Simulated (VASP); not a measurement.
# InSbHCl in VASP: a series of runs

The runs below take InSbHCl through single point, with PBE+D3(BJ).

Program: VASP 6.6.1. These are calculated values, not measurements. Logs are shortened: lines on timing, memory, paths and dates and some standing lists are left out, and cuts for length are marked.

## Step 1: The cell of the first run

The cell holds a slab with vacuum, 4 atoms: a = 4.645 Å, b = 4.645 Å, c = 18.775 Å, α = 90.00°, β = 90.00°, γ = 120.00°.

## Step 2: Single point, PBE+D3(BJ)

INCAR

```
PREC = Accurate ; ENCUT = 400
EDIFF = 1E-6 ; ISMEAR = 0
SIGMA = 0.05 ; LREAL = F
LASPH = T ; NELM = 120
ALGO = Normal ; ISIF = 2
LWAVE = F ; LCHARG = F
LDIPOL = T ; IDIPOL = 3
DIPOL = 0.5 0.5 0.282 ; GGA = PE
IVDW = 12 ; NBANDS = 21
GGA_COMPAT = F ; NELMDL = -8
```

KPOINTS

```
regular mesh
0
Gamma
  6 6 1
```

POSCAR

```
InSbHCl
1.0
    4.6453220953      0.0000000000      0.0000000000
   -2.3226610477      4.0229669433      0.0000000000
    0.0000000000      0.0000000000     18.7745578568
In Sb Cl H
1 1 1 1
Direct
    0.3333333333      0.6666666667      0.2543100026
    0.6666666667      0.3333333333      0.2130542850
   -0.1748087941      0.1748087941      0.3310095452
    0.1748087941     -0.1748087941      0.3310095452
```

Potentials or basis: VASP PAW PBE potentials, release 64 (In_d, Sb, Cl, H).

Started as:

```
$ cat potpaw_PBE.64/In_d/POTCAR potpaw_PBE.64/Sb/POTCAR potpaw_PBE.64/Cl/POTCAR potpaw_PBE.64/H/POTCAR > POTCAR
$ mpirun -np 1 vasp_std > vasp.out
```

OUTCAR:

```text
PREC = Accurate
   ENCUT = 400
   EDIFF = 1E-6
   ISMEAR = 0
   LREAL = F
   LASPH = T
   NELM = 120
   ISIF = 2
   GGA = PE
   IVDW = 12
   NELMDL = -8
 IVDW          = 12

 ion  position               nearest neighbor table
   1  0.333  0.667  0.254-   4 1.92   3 2.73   3 2.73   2 2.79   2 2.79   2 2.79
   2  0.667  0.333  0.213-   3 2.56   1 2.79   1 2.79   1 2.79
   3  0.825  0.175  0.331-   2 2.56   1 2.73   1 2.73
   4  0.175  0.825  0.331-   1 1.92

  LATTYP: Found a hexagonal cell.
 ALAT       =     4.6453220953
 C/A-ratio  =     4.0416051829

  Lattice vectors:

 A1 = (   4.6453220953,   0.0000000000,   0.0000000000)
 A2 = (  -2.3226610477,   4.0229669433,   0.0000000000)
 A3 = (   0.0000000000,   0.0000000000,  18.7745578568)

Analysis of symmetry for initial positions (statically):
=====================================================================
 Subroutine PRICEL returns:
 Original cell was already a primitive cell.

 Routine SETGRP: Setting up the symmetry group for a
 hexagonal supercell.

 Subroutine GETGRP returns: Found  2 space group operations
 (whereof  2 operations were pure point group operations)
 out of a pool of 24 trial point group operations.

The static configuration has the point symmetry C_1h.

Analysis of symmetry for dynamics (positions and initial velocities):
=====================================================================
 Subroutine PRICEL returns:
 Original cell was already a primitive cell.

 Routine SETGRP: Setting up the symmetry group for a
 hexagonal supercell.

 Subroutine GETGRP returns: Found  2 space group operations
 (whereof  2 operations were pure point group operations)
 out of a pool of 24 trial point group operations.

The dynamic configuration has the point symmetry C_1h.

 Subroutine INISYM returns: Found  2 space group operations
 (whereof  2 operations are pure point group operations),
 and found     1 'primitive' translations

----------------------------------------------------------------------------------------

                                     Primitive cell

  volume of cell :     350.8585

  direct lattice vectors                    reciprocal lattice vectors
     4.645322095  0.000000000  0.000000000     0.215270326  0.124286380  0.000000000
[... 79 lines left out ...]
   LREAL  =      F    real-space projection
   EDIFFG = 0.1E-04   stopping-criterion for IOM
   NSW    =      0    number of steps for IOM
   IBRION =     -1    ionic relax: 0-MD 1-quasi-New 2-CG
   NFREE  =      0    steps in history (QN), initial steepest desc. (CG)
   ISIF   =      2    stress and relaxation
   ISYM   =      2    0-nonsym 1-usesym 2-fastsym
   POTIM  = 0.5000    time-step for ionic-motion
   TEBEG  =    0.0;   TEEND  =   0.0 temperature during run
   PSTRESS=    0.0 pullay stress
   NELECT =      26.0000    total number of electrons
   NUPDOWN=      -1.0000    fix difference up-down
   EMIN   =  10.00;   EMAX   =-10.00  energy-range for DOS
   EFERMI =   0.00;   METHOD = LEGACY
   ISMEAR =     0;   SIGMA  =   0.05  broadening in eV -4-tet -1-fermi 0-gaus
   EFERMI_NEDOS =   21; number of points for ismear=-14 and -15
   IALGO  =     38    algorithm
   IMIX   =      4    mixing-type and parameters
     AMIX     =   0.40;   BMIX     =  1.00
     AMIX_MAG =   1.60;   BMIX_MAG =  1.00
  volume/ion in A,a.u.               =      87.71       591.93
  Fermi-wavevector in a.u.,A,eV,Ry     =   0.687631  1.299434  6.433325  0.472836
  Thomas-Fermi vector in A             =   1.768201
   LORBIT       =      0    0 simple, 1 ext, 2 COOP (PROOUT), +10 PAW based schemes
   GGA     = PE    functional components
   LHFCALC =     F    Hartree Fock is set to
   AEXX    =    0.0000 exact exchange contribution
   IVDW    =    12    specifies the selected vdW correction
   LEPSILON=     F    determine dielectric tensor
   LRPA    =     F    only Hartree local field effects (RPA)
 non-spin polarized calculation
 Gauss-broadening in eV      SIGMA  =   0.05
  energy-cutoff  :      400.00
  volume of cell :      350.86
 maximum number of plane-waves:      6407
   NGX = 15   NGY = 15   NGZ = 61

 number of electron      26.0000005 magnetization

 dipolmoment           0.000000      0.000000      0.191469 electrons x Angstroem

 Free energy of the ion-electron system (eV)
  ---------------------------------------------------
  ext. energy  EPLUGINS =         0.00000000
  ---------------------------------------------------
  free energy    TOTEN  =       -10.62302725 eV

  energy without entropy =      -10.62302725  energy(sigma->0) =      -10.62302725

 E-fermi :  -1.8345     XC(G=0):  -2.8901

 val. band max:       -2.0256266117   @ k =   0.5000   0.0000   0.0000
 cond. band min:      -1.6449510202   @ k =   0.5000   0.5000   0.0000
 fundamental gap:      0.3806755915
 Fermi energy:        -1.8344574647

 k-point     1 :       0.0000    0.0000    0.0000
  band No.  band energies     occupation
      1     -18.2854      2.00000
      2     -16.6697      2.00000
      3     -16.5493      2.00000
      4     -16.5304      2.00000
      5     -16.5302      2.00000
      6     -16.5032      2.00000
[... 301 lines left out ...]
     20       4.1269      0.00000
     21       4.4973      0.00000

------------------------ aborting loop because EDIFF is reached ----------------------------------------

 vacuum level on the upper side and lower side of the slab       (xc-potential included)         0.890        -0.904

 Edisp (eV)   -0.56760

 E8    (eV) :    -0.2588

  FORCE on cell =-STRESS in cart. coord.  units (eV):
  Direction    XX          YY          ZZ          XY          YZ          ZX
  --------------------------------------------------------------------------------------
  -------------------------------------------------------------------------------------
  Total       2.44633     7.08341    -0.82028     4.01583    -0.51224     0.88722
  in kB      11.17106    32.34603    -3.74575    18.33806    -2.33911     4.05146
  external pressure =       13.26 kB  Pullay stress =        0.00 kB

 VOLUME and BASIS-vectors are now :
 -----------------------------------------------------------------------------
  energy-cutoff  :      400.00
  volume of cell :      350.86
      direct lattice vectors                 reciprocal lattice vectors
     4.645322095  0.000000000  0.000000000     0.215270326  0.124286380  0.000000000
    -2.322661048  4.022966943  0.000000000     0.000000000  0.248572761  0.000000000
     0.000000000  0.000000000 18.774557857     0.000000000  0.000000000  0.053263571

 POSITION                                       TOTAL-FORCE (eV/Angst)
 -----------------------------------------------------------------------------------
     -0.00000      2.68198      4.77456        -0.565222      0.326331      0.956076
      2.32266      1.34099      4.00000        -0.033014      0.019061     -0.285273
      3.42726      0.70325      6.21456         0.143739     -0.082988      0.185749
     -1.10460      3.31972      6.21456         0.454497     -0.262404     -0.856552
 -----------------------------------------------------------------------------------
    total drift:                               -0.000093      0.000054     -0.000729

  FREE ENERGIE OF THE ION-ELECTRON SYSTEM (eV)
  ---------------------------------------------------
  free  energy   TOTEN  =       -11.1906263944 eV

  energy  without entropy=      -11.1906263930  energy(sigma->0) =      -11.19062639

 vacuum level on the upper side and lower side of the slab         3.260         1.406
```

OSZICAR:

```text
N       E                     dE             d eps       ncg     rms          rms(c)
DAV:   1     0.174273259961E+03    0.17427E+03   -0.85342E+03   602   0.753E+02
DAV:   2     0.114459829061E+02   -0.16283E+03   -0.15895E+03   702   0.207E+02
DAV:   3    -0.105626382641E+02   -0.22009E+02   -0.21834E+02   703   0.844E+01
[... 19 lines left out ...]
DAV:  23    -0.106230046558E+02   -0.16388E-04   -0.57330E-07   534   0.242E-03    0.743E-04
DAV:  24    -0.106230222148E+02   -0.17559E-04   -0.12957E-06   482   0.247E-03    0.406E-04
DAV:  25    -0.106230242696E+02   -0.20549E-05   -0.44013E-08   590   0.859E-04    0.349E-04
DAV:  26    -0.106230266937E+02   -0.24240E-05   -0.84267E-08   495   0.846E-04    0.179E-04
DAV:  27    -0.106230272517E+02   -0.55806E-06   -0.71512E-09   544   0.434E-04
   1 F= -.11190626E+02 E0= -.11190626E+02  d E =-.139072E-08
```

stdout:

```text
POSCAR found type information on POSCAR InSbClH
 POSCAR found :  4 types and       4 ions
 scaLAPACK will be used
 LDA part: xc-table for (Slater+PW92), standard interpolation
 POSCAR, INCAR and KPOINTS ok, starting setup
 FFT: planning ... GRIDC
 FFT: planning ... GRID_SOFT
 FFT: planning ... GRID
 WAVECAR not read
 entering main loop
```

Wall time 2.6 min (1 thread of Intel Xeon 8481C, shared host); peak memory 0.37 GiB.

Results:

* Free energy: -11.1906 eV
* Largest force: 1.158 eV/Å
* Band gap on the k mesh: 0.38 eV (least direct gap 0.72 eV)
* Dispersion energy per atom: -0.142 eV

Forces in eV/Å, atoms in the order of the input:
```
In  -0.565  0.326  0.956
Sb  -0.033  0.019 -0.285
Cl   0.144 -0.083  0.186
H    0.454 -0.262 -0.857
```

Levels at points of the mesh, in eV from the valence-band top:
```tsv
k point	band 11	band 12	band 13	band 14	band 15	band 16
(0.00, 0.00, 0.00)	-3.28	-1.16	-0.43	0.43	0.87	3.34
(0.50, 0.00, 0.00)	-3.27	-2.13	0.00	0.72	1.44	3.95
(0.50, 0.50, 0.00)	-3.57	-1.82	-1.12	0.38	2.44	3.22
```

Caveat: semilocal functionals underestimate gaps, and a narrow one can read as zero; spin-orbit coupling is left out, which moves the levels of the heavy elements.

## Step 3: Single point, PBE+D3(BJ)

INCAR

```
SYSTEM = InSbHCl
PREC = Accurate
ENCUT = 400
EDIFF = 1E-6
ISMEAR = 0
SIGMA = 0.05
LREAL = .False.
LASPH = .True.
NELM = 120
ALGO = Normal
ISIF = 2
LWAVE = .False.
LCHARG = .False.
LDIPOL = .True.
IDIPOL = 3
DIPOL = 0.5 0.5 0.282
GGA = PE
IVDW = 12
NBANDS = 21
GGA_COMPAT = .False.
NELMDL = -8
```

KPOINTS

```
regular mesh
0
Gamma
  6 6 1
  0 0 0
```

POSCAR

```
InSbHCl
1.0
    4.6453219063      0.0000000000      0.0000000000
   -2.3226609532      4.0229667796      0.0000000000
    0.0000000000      0.0000000000     18.7745581424
In Sb Cl H
1 1 1 1
Direct
    0.3333333333      0.6666666667      0.2543100139
    0.6666666667      0.3333333333      0.2130542817
   -0.1016662633      0.1016662633      0.3310095553
    0.1016662633     -0.1016662633      0.3310095553
```

Potentials or basis: VASP PAW PBE potentials, release 64 (In_d, Sb, Cl, H).

Started as:

```
$ cat potpaw_PBE.64/In_d/POTCAR potpaw_PBE.64/Sb/POTCAR potpaw_PBE.64/Cl/POTCAR potpaw_PBE.64/H/POTCAR > POTCAR
$ mpirun -np 1 vasp_std > vasp.out
```

Run time: 4.5 min. Hardware: 1 thread of Intel Xeon (Emerald Rapids), shared host; peak memory 0.37 GiB.

It converged, with:

| Quantity | Value |
| --- | --- |
| Free energy | -11.0770 eV |
| Largest force | 2.385 eV/Å |
| Band gap on the k mesh | 0.02 eV (least direct gap 0.32 eV) |
| Dispersion energy per atom | -0.143 eV |

Forces in eV/Å, atoms in the order of the input:
```
In  -0.442  0.255 -0.393
Sb  -0.551  0.318 -0.862
Cl   1.684 -0.972  1.381
H   -0.691  0.399 -0.127
```

Levels at points of the mesh, in eV from the valence-band top:
```csv
k point,band 11,band 12,band 13,band 14,band 15,band 16
"(0.00, 0.00, 0.00)",-2.45,-0.83,-0.34,0.11,1.37,3.29
"(0.50, 0.00, 0.00)",-3.53,-1.42,-0.12,0.69,2.04,4.13
"(0.50, 0.50, 0.00)",-3.38,-0.98,-0.44,0.02,2.74,3.13
```

Caveat: the smearing spreads over this small gap; semilocal functionals underestimate gaps, and a narrow one can read as zero; spin-orbit coupling is left out, which moves the levels of the heavy elements.

## Step 4: Single point, PBE+D3(BJ)

Changes to INCAR since step 3:

```diff
@@ -15,3 +15,3 @@
 IDIPOL = 3
-DIPOL = 0.5 0.5 0.282
+DIPOL = 0.5 0.5 0.291
 GGA = PE
```

KPOINTS is that of step 3.

Changes to POSCAR since step 3:

```diff
@@ -10,3 +10,3 @@
     0.6666666667      0.3333333333      0.2130542817
-   -0.1016662633      0.1016662633      0.3310095553
-    0.1016662633     -0.1016662633      0.3310095553
+   -0.1748088012      0.1748088012      0.3480538979
+    0.1748088012     -0.1748088012      0.3480538979
```

Potentials or basis: VASP PAW PBE potentials, release 64 (In_d, Sb, Cl, H).

Started as:

```
$ cat potpaw_PBE.64/In_d/POTCAR potpaw_PBE.64/Sb/POTCAR potpaw_PBE.64/Cl/POTCAR potpaw_PBE.64/H/POTCAR > POTCAR
$ mpirun -np 1 vasp_std > vasp.out
```

OUTCAR:

```text
SYSTEM = InSbHCl
   PREC = Accurate
   ENCUT = 400
   EDIFF = 1E-6
   ISMEAR = 0
   LREAL = .False.
   LASPH = .True.
   NELM = 120
   ISIF = 2
   GGA = PE
   IVDW = 12
   NELMDL = -8
 IVDW          = 12

 ion  position               nearest neighbor table
   1  0.333  0.667  0.254-   4 2.17   2 2.79   2 2.79   2 2.79   3 2.91   3 2.91
   2  0.667  0.333  0.213-   1 2.79   1 2.79   1 2.79   3 2.84
   3  0.825  0.175  0.348-   2 2.84   1 2.91   1 2.91
   4  0.175  0.825  0.348-   1 2.17

  LATTYP: Found a hexagonal cell.
 ALAT       =     4.6453219063
 C/A-ratio  =     4.0416054089

  Lattice vectors:

 A1 = (   4.6453219063,   0.0000000000,   0.0000000000)
 A2 = (  -2.3226609532,   4.0229667796,   0.0000000000)
 A3 = (   0.0000000000,   0.0000000000,  18.7745581424)

Analysis of symmetry for initial positions (statically):
=====================================================================
 Subroutine PRICEL returns:
 Original cell was already a primitive cell.

 Routine SETGRP: Setting up the symmetry group for a
 hexagonal supercell.

[... 164 lines left out ...]
 fundamental gap:      0.0843827959
 Fermi energy:        -2.3639076761

 k-point     1 :       0.0000    0.0000    0.0000
  band No.  band energies     occupation
      1     -17.5541      2.00000
      2     -17.0323      2.00000
      3     -16.9616      2.00000
      4     -16.9115      2.00000
      5     -16.9099      2.00000
      6     -16.8836      2.00000
[... 301 lines left out ...]
     20       3.8737      0.00000
     21       4.1377      0.00000

------------------------ aborting loop because EDIFF is reached ----------------------------------------

 vacuum level on the upper side and lower side of the slab       (xc-potential included)         1.046        -1.077

 Edisp (eV)   -0.56765

 E8    (eV) :    -0.2566

  FORCE on cell =-STRESS in cart. coord.  units (eV):
  Direction    XX          YY          ZZ          XY          YZ          ZX
  --------------------------------------------------------------------------------------
  -------------------------------------------------------------------------------------
  Total       0.91266     3.79378    -3.40457     2.49512    -0.45877     0.79462
  in kB       4.16763    17.32412   -15.54681    11.39386    -2.09497     3.62860
  external pressure =        1.98 kB  Pullay stress =        0.00 kB

 VOLUME and BASIS-vectors are now :
 -----------------------------------------------------------------------------
  energy-cutoff  :      400.00
  volume of cell :      350.86
      direct lattice vectors                 reciprocal lattice vectors
     4.645321906  0.000000000  0.000000000     0.215270334  0.124286385  0.000000000
    -2.322660953  4.022966780  0.000000000     0.000000000  0.248572771  0.000000000
     0.000000000  0.000000000 18.774558142     0.000000000  0.000000000  0.053263570

 POSITION                                       TOTAL-FORCE (eV/Angst)
 -----------------------------------------------------------------------------------
     -0.00000      2.68198      4.77456        -0.537440      0.310291      1.553470
      2.32266      1.34099      4.00000         0.059396     -0.034292      0.239094
      3.42726      0.70325      6.53456        -0.030715      0.017733     -0.657545
     -1.10460      3.31972      6.53456         0.508759     -0.293732     -1.135020
 -----------------------------------------------------------------------------------
    total drift:                               -0.000248      0.000143     -0.000367

  FREE ENERGIE OF THE ION-ELECTRON SYSTEM (eV)
  ---------------------------------------------------
  free  energy   TOTEN  =       -10.7150219474 eV

  energy  without entropy=      -10.7118210501  energy(sigma->0) =      -10.71342150

 vacuum level on the upper side and lower side of the slab         3.489         1.279
```

OSZICAR:

```text
N       E                     dE             d eps       ncg     rms          rms(c)
DAV:   1     0.170271742351E+03    0.17027E+03   -0.85125E+03   602   0.753E+02
DAV:   2     0.125212245524E+02   -0.15775E+03   -0.15417E+03   663   0.206E+02
DAV:   3    -0.102560622427E+02   -0.22777E+02   -0.22606E+02   716   0.842E+01
[... 20 lines left out ...]
DAV:  24    -0.101473615086E+02   -0.11272E-04   -0.78710E-07   502   0.255E-03    0.888E-04
DAV:  25    -0.101473665918E+02   -0.50833E-05   -0.23912E-07   526   0.177E-03    0.539E-04
DAV:  26    -0.101473703607E+02   -0.37689E-05   -0.11773E-07   490   0.962E-04    0.202E-04
DAV:  27    -0.101473721163E+02   -0.17555E-05   -0.49604E-08   485   0.646E-04    0.158E-04
DAV:  28    -0.101473727732E+02   -0.65698E-06   -0.63647E-09   485   0.424E-04
   1 F= -.10715022E+02 E0= -.10713421E+02  d E =-.320090E-02
```

It took 2.2 min on 1 thread of Intel Xeon 8481C, shared host; peak memory 0.37 GiB.

What came out:

```yaml
Free_energy: -10.7150 eV
Largest_force: 1.673 eV/Å
Band_gap_on_the_k_mesh: zero (bands 13 and 14 overlap by 0.15 eV)
Dispersion_energy_per_atom: -0.142 eV
```

Forces on the atoms (eV/Å):
```
In  -0.537  0.310  1.553
Sb   0.059 -0.034  0.239
Cl  -0.031  0.018 -0.658
H    0.509 -0.294 -1.135
```

Levels at points of the mesh, in eV from the Fermi level:
```csv
k point,band 9,band 10,band 11,band 12,band 13,band 14,band 15,band 16,band 17,band 18
"(0.00, 0.00, 0.00)",-3.35,-2.89,-2.58,-1.01,-0.54,0.25,0.30,3.43,3.65,3.66
"(0.50, 0.00, 0.00)",-4.12,-3.20,-2.98,-1.97,0.12,0.18,1.30,3.42,5.13,5.51
"(0.50, 0.50, 0.00)",-3.99,-3.69,-3.00,-1.37,-1.32,-0.03,2.04,3.06,5.27,5.59
```

Caveat: spin-orbit coupling is left out, which moves the levels of the heavy elements.

## Step 5: Overview

```tsv
cell	gap on the mesh (eV)	largest force (eV/Å)
as given, atomic positions A	0.38	1.16
as given, atomic positions B	0.02	2.38
as given, atomic positions C	none	1.67
```

Alike in all rows: task single point; level PBE+D3(BJ); potentials or basis VASP PAW PBE potentials, release 64 (In_d, Sb, Cl, H); no spin polarisation; k mesh 6 × 6 × 1; cutoff (eV) 400; smearing gaussian 0.05 eV.

Caveats: spin-orbit coupling is left out, which moves the levels of the heavy elements; semilocal functionals underestimate gaps, and a narrow one can read as zero (at least some runs); the smearing spreads over this small gap (at least some runs).

Total energies depend on the potentials used, so only differences within one code and one set of settings carry meaning.

The gap in the log of VASP goes by the Fermi energy; the results here count the filled bands.